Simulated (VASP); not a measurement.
# TiN (Fm-3m) in VASP: settings compared

TiN is run at these levels: PBE, PBEsol; tasks: single point.

Program: VASP 6.6.1. These are calculated values, not measurements. Logs are shortened: lines on timing, memory, paths and dates and some standing lists are left out, and cuts for length are marked.

### Step 1. The cell of the first run

Symmetry: Fm-3m, No. 225, cubic system. The conventional cell has a = 4.244 Å, b = 4.244 Å, c = 4.244 Å, α = 90.00°, β = 90.00°, γ = 90.00°. Ti (site symmetry m-3m) has 6 N at 2.12 Å within 2.8 Å. Within 2.8 Å of N (site symmetry m-3m) lie 6 Ti at 2.12 Å.

### Step 2. Single point, PBE

Input file INCAR:

```
PREC = Accurate
ENCUT = 600
EDIFF = 1E-6
ISMEAR = -1
SIGMA = 0.05
LREAL = F
LASPH = T
NELM = 120
ALGO = Normal
ISIF = 2
LWAVE = F
LCHARG = F
GGA = PE
NBANDS = 16
GGA_COMPAT = F
```

Input file KPOINTS:

```
Automatic mesh
0
Gamma
  4 4 4
```

Input file POSCAR:

```
TiN
1.0
    0.0000000000      2.1220000000      2.1220000000
    2.1220000000      0.0000000000      2.1220000000
    2.1220000000      2.1220000000      0.0000000000
Ti N
1 1
Direct
    0.0000000000      0.0000000000      0.0000000000
    0.5000000000      0.5000000000      0.5000000000
```

Potentials or basis: VASP PAW PBE potentials, release 64 (Ti_sv, N).

Started as:

```
cat potpaw_PBE.64/Ti_sv/POTCAR potpaw_PBE.64/N/POTCAR > POTCAR
mpirun -np 1 vasp_std > vasp.out
```

OUTCAR:

```text
PREC = Accurate
   ENCUT = 600
   EDIFF = 1E-6
   ISMEAR = -1
   LREAL = F
   LASPH = T
   NELM = 120
   ISIF = 2
   GGA = PE

 ion  position               nearest neighbor table
   1  0.000  0.000  0.000-   2 2.12   2 2.12   2 2.12   2 2.12   2 2.12   2 2.12
   2  0.500  0.500  0.500-   1 2.12   1 2.12   1 2.12   1 2.12   1 2.12   1 2.12

  LATTYP: Found a face centered cubic cell.
 ALAT       =     4.2440000000

  Lattice vectors:

 A1 = (   0.0000000000,   2.1220000000,   2.1220000000)
 A2 = (   2.1220000000,   0.0000000000,   2.1220000000)
 A3 = (   2.1220000000,   2.1220000000,   0.0000000000)

Analysis of symmetry for initial positions (statically):
=====================================================================
 Subroutine PRICEL returns:
 Original cell was already a primitive cell.

 Routine SETGRP: Setting up the symmetry group for a
 face centered cubic supercell.

 Subroutine GETGRP returns: Found 48 space group operations
 (whereof 48 operations were pure point group operations)
 out of a pool of 48 trial point group operations.

The static configuration has the point symmetry O_h .

Analysis of symmetry for dynamics (positions and initial velocities):
=====================================================================
 Subroutine PRICEL returns:
 Original cell was already a primitive cell.

 Routine SETGRP: Setting up the symmetry group for a
 face centered cubic supercell.

 Subroutine GETGRP returns: Found 48 space group operations
 (whereof 48 operations were pure point group operations)
 out of a pool of 48 trial point group operations.

The dynamic configuration has the point symmetry O_h .

 Subroutine INISYM returns: Found 48 space group operations
 (whereof 48 operations are pure point group operations),
 and found     1 'primitive' translations

----------------------------------------------------------------------------------------

                                     Primitive cell

  volume of cell :      19.1102

  direct lattice vectors                    reciprocal lattice vectors
     0.000000000  2.122000000  2.122000000    -0.235626767  0.235626767  0.235626767
     2.122000000  0.000000000  2.122000000     0.235626767 -0.235626767  0.235626767
     2.122000000  2.122000000  0.000000000     0.235626767  0.235626767 -0.235626767

  length of vectors
     3.000961179  3.000961179  3.000961179     0.408117532  0.408117532  0.408117532

  position of ions in fractional coordinates (direct lattice)
     0.000000000  0.000000000  0.000000000
     0.500000000  0.500000000  0.500000000

  ion indices of the primitive-cell ions
   primitive index   ion index
                 1           1
                 2           2

----------------------------------------------------------------------------------------

 KPOINTS: Automatic mesh

Automatic generation of k-mesh.
 Grid dimensions read from file:
 generate k-points for:    4    4    4

 Generating k-lattice:

  Cartesian coordinates                     Fractional coordinates (reciprocal lattice)
    -0.058906692  0.058906692  0.058906692     0.250000000  0.000000000  0.000000000
     0.058906692 -0.058906692  0.058906692     0.000000000  0.250000000  0.000000000
     0.058906692  0.058906692 -0.058906692     0.000000000  0.000000000  0.250000000

  Length of vectors
     0.102029383  0.102029383  0.102029383

  Shift w.r.t. Gamma in fractional coordinates (k-lattice)
     0.000000000  0.000000000  0.000000000

 Subroutine IBZKPT returns following result:
 ===========================================

 Found      8 irreducible k-points:

 Following reciprocal coordinates:
            Coordinates               Weight
  0.000000  0.000000  0.000000      1.000000
  0.250000  0.000000  0.000000      8.000000
  0.500000  0.000000  0.000000      4.000000
  0.250000  0.250000  0.000000      6.000000
  0.500000  0.250000  0.000000     24.000000
 -0.250000  0.250000  0.000000     12.000000
  0.500000  0.500000  0.000000      3.000000
 -0.250000  0.500000  0.250000      6.000000
   k-points           NKPTS =      8   k-points in BZ     NKDIM =      8   number of bands    NBANDS=     16
   number of dos      NEDOS =    301   number of ions     NIONS =      2
   total plane-waves  NPLWV =  13824
   dimension x,y,z NGX =    24 NGY =   24 NGZ =   24
   dimension x,y,z NGXF=    48 NGYF=   48 NGZF=   48
   ions per type =               1   1
   NGX,Y,Z   is equivalent  to a cutoff of  13.30, 13.30, 13.30 a.u.
   NGXF,Y,Z  is equivalent  to a cutoff of  26.59, 26.59, 26.59 a.u.
 SYSTEM =  unknown system
   PREC   = accura    normal or accurate (medium, high low for compatibility)
   ISTART =      0    job   : 0-new  1-cont  2-samecut
   ICHARG =      2    charge: 1-file 2-atom 10-const
   ISPIN  =      1    spin polarized calculation?
   LNONCOLLINEAR =      F non collinear calculations
   LSORBIT =      F    spin-orbit coupling
   LASPH  =      T    aspherical Exc in radial PAW
   ENCUT  =  600.0 eV  44.10 Ry    6.64 a.u.   5.99  5.99  5.99*2*pi/ulx,y,z
   NELM   =    120;   NELMIN=  2; NELMDL= -5     # of ELM steps
   EDIFF  = 0.1E-05   stopping-criterion for ELM
   LREAL  =      F    real-space projection
   EDIFFG = 0.1E-04   stopping-criterion for IOM
   NSW    =      0    number of steps for IOM
   IBRION =     -1    ionic relax: 0-MD 1-quasi-New 2-CG
   NFREE  =      0    steps in history (QN), initial steepest desc. (CG)
   ISIF   =      2    stress and relaxation
   ISYM   =      2    0-nonsym 1-usesym 2-fastsym
   POTIM  = 0.5000    time-step for ionic-motion
   TEBEG  =    0.0;   TEEND  =   0.0 temperature during run
   PSTRESS=    0.0 pullay stress
   NELECT =      17.0000    total number of electrons
   NUPDOWN=      -1.0000    fix difference up-down
   EMIN   =  10.00;   EMAX   =-10.00  energy-range for DOS
   EFERMI =   0.00;   METHOD = LEGACY
   ISMEAR =    -1;   SIGMA  =   0.05  broadening in eV -4-tet -1-fermi 0-gaus
   EFERMI_NEDOS =   21; number of points for ismear=-14 and -15
   IALGO  =     38    algorithm
   IMIX   =      4    mixing-type and parameters
     AMIX     =   0.40;   BMIX     =  1.00
     AMIX_MAG =   1.60;   BMIX_MAG =  1.00
  volume/ion in A,a.u.               =       9.56        64.48
  Fermi-wavevector in a.u.,A,eV,Ry     =   1.574475  2.975326 33.728454  2.478971
  Thomas-Fermi vector in A             =   2.675604
   LORBIT       =      0    0 simple, 1 ext, 2 COOP (PROOUT), +10 PAW based schemes
   GGA     = PE    functional components
   LHFCALC =     F    Hartree Fock is set to
   AEXX    =    0.0000 exact exchange contribution
   IVDW    =     0    specifies the selected vdW correction
   LEPSILON=     F    determine dielectric tensor
   LRPA    =     F    only Hartree local field effects (RPA)
 non-spin polarized calculation
  energy-cutoff  :      600.00
  volume of cell :       19.11
 maximum number of plane-waves:       648
   NGX = 11   NGY = 11   NGZ = 11

 number of electron      17.0000002 magnetization

 Free energy of the ion-electron system (eV)
  ---------------------------------------------------
  ext. energy  EPLUGINS =         0.00000000
  ---------------------------------------------------
  free energy    TOTEN  =       -19.61097128 eV

  energy without entropy =      -19.59403925  energy(sigma->0) =      -19.60250526

 E-fermi :  11.1299     XC(G=0): -13.0124

 val. band max:       11.0493657313   @ k =   0.5000   0.2500   0.0000
 cond. band min:      11.8813302136   @ k =   0.2500   0.0000   0.0000
 fundamental gap:      0.8319644823
 Fermi energy:        11.1298943024

 k-point     1 :       0.0000    0.0000    0.0000
  band No.  band energies     occupation
      1     -46.4764      2.00000
      2     -22.4560      2.00000
      3     -22.4560      2.00000
      4     -22.4560      2.00000
      5      -5.6543      2.00000
      6       9.4019      2.00000
[... 8 lines left out ...]
     15      24.5847      0.00000
     16      31.1393      0.00000

 k-point     2 :       0.2500    0.0000    0.0000
  band No.  band energies     occupation
      1     -46.4288      2.00000
      2     -22.7826      2.00000
      3     -22.4839      2.00000
      4     -22.4839      2.00000
      5      -4.5809      2.00000
      6       5.8950      2.00000
[... 8 lines left out ...]
     15      24.3036      0.00000
     16      28.9409      0.00000

 k-point     3 :       0.5000    0.0000    0.0000
  band No.  band energies     occupation
      1     -46.3806      2.00000
      2     -23.0930      2.00000
      3     -22.5114      2.00000
      4     -22.5114      2.00000
      5      -3.2034      2.00000
      6       3.3622      2.00000
[... 8 lines left out ...]
     15      25.1518      0.00000
     16      25.9570      0.00000

 k-point     4 :       0.2500    0.2500    0.0000
  band No.  band energies     occupation
      1     -46.4132      2.00000
      2     -22.7459      2.00000
      3     -22.5576      2.00000
      4     -22.5576      2.00000
      5      -4.5526      2.00000
      6       5.3432      2.00000
[... 8 lines left out ...]
     15      25.3720      0.00000
     16      27.8815      0.00000

 k-point     5 :       0.5000    0.2500    0.0000
  band No.  band energies     occupation
      1     -46.3654      2.00000
      2     -22.9557      2.00000
      3     -22.6739      2.00000
      4     -22.5858      2.00000
      5      -3.7513      2.00000
      6       4.7782      2.00000
[... 8 lines left out ...]
     15      24.3001      0.00000
     16      24.7526      0.00000

 k-point     6 :      -0.2500    0.2500    0.0000
  band No.  band energies     occupation
      1     -46.3811      2.00000
      2     -22.9057      2.00000
      3     -22.6908      2.00000
      4     -22.5124      2.00000
      5      -3.7135      2.00000
      6       4.5250      2.00000
[... 8 lines left out ...]
     15      23.3364      0.00000
     16      25.7256      0.00000

 k-point     7 :       0.5000    0.5000    0.0000
  band No.  band energies     occupation
      1     -46.3500      2.00000
      2     -22.9846      2.00000
      3     -22.6591      2.00000
      4     -22.6591      2.00000
      5      -4.2422      2.00000
      6       5.6050      2.00000
[... 8 lines left out ...]
     15      23.1844      0.00000
     16      25.7904      0.00000

 k-point     8 :      -0.2500    0.5000    0.2500
  band No.  band energies     occupation
      1     -46.3496      2.00000
      2     -22.8230      2.00000
      3     -22.8230      2.00000
      4     -22.6799      2.00000
      5      -3.7842      2.00000
      6       5.9611      2.00000
[... 8 lines left out ...]
     15      23.4507      0.00000
     16      24.5175      0.00000

------------------------ aborting loop because EDIFF is reached ----------------------------------------

  FORCE on cell =-STRESS in cart. coord.  units (eV):
  Direction    XX          YY          ZZ          XY          YZ          ZX
  --------------------------------------------------------------------------------------
  -------------------------------------------------------------------------------------
  Total        0.1838320      0.1838320      0.1838320      0.0000000     -0.0000000      0.0000000
  in kB       15.4122327     15.4122327     15.4122327      0.0000000     -0.0000000      0.0000000
  external PRESSURE =      15.4122327 kB  Pullay stress =       0.0000000 kB

 VOLUME and BASIS-vectors are now :
 -----------------------------------------------------------------------------
  energy-cutoff  :      600.00
  volume of cell :       19.11
      direct lattice vectors                 reciprocal lattice vectors
     0.000000000  2.122000000  2.122000000    -0.235626767  0.235626767  0.235626767
     2.122000000  0.000000000  2.122000000     0.235626767 -0.235626767  0.235626767
     2.122000000  2.122000000  0.000000000     0.235626767  0.235626767 -0.235626767

 POSITION                                       TOTAL-FORCE (eV/Angst)
 -----------------------------------------------------------------------------------
      0.00000      0.00000      0.00000        -0.000000      0.000000     -0.000000
      2.12200      2.12200      2.12200         0.000000     -0.000000      0.000000
 -----------------------------------------------------------------------------------
    total drift:                                0.000000     -0.000000     -0.000000

  FREE ENERGIE OF THE ION-ELECTRON SYSTEM (eV)
  ---------------------------------------------------
  free  energy   TOTEN  =       -19.6109712754 eV

  energy  without entropy=      -19.5940392541  energy(sigma->0) =      -19.60250526
```

Run time: 3.4 s. Hardware: 1 thread of Intel Xeon 8259CL, shared host; peak memory 0.13 GiB.

What came out:

| Quantity | Value |
| --- | --- |
| Free energy | -19.6110 eV |
| Pressure | 1.5 GPa |
| Band gap on the k mesh | zero (an odd number of electrons rules out a gap without spin polarisation) |

Caveat: the k points lie up to 0.64 Å⁻¹ apart, too coarse for converged energies and pressures of a metal; an odd number of electrons without spin polarisation forces a metal; a magnetic or distorted state may lie lower.

[end of part 1 of 2]

The gap in the log of VASP goes by the Fermi energy; the results here count the filled bands.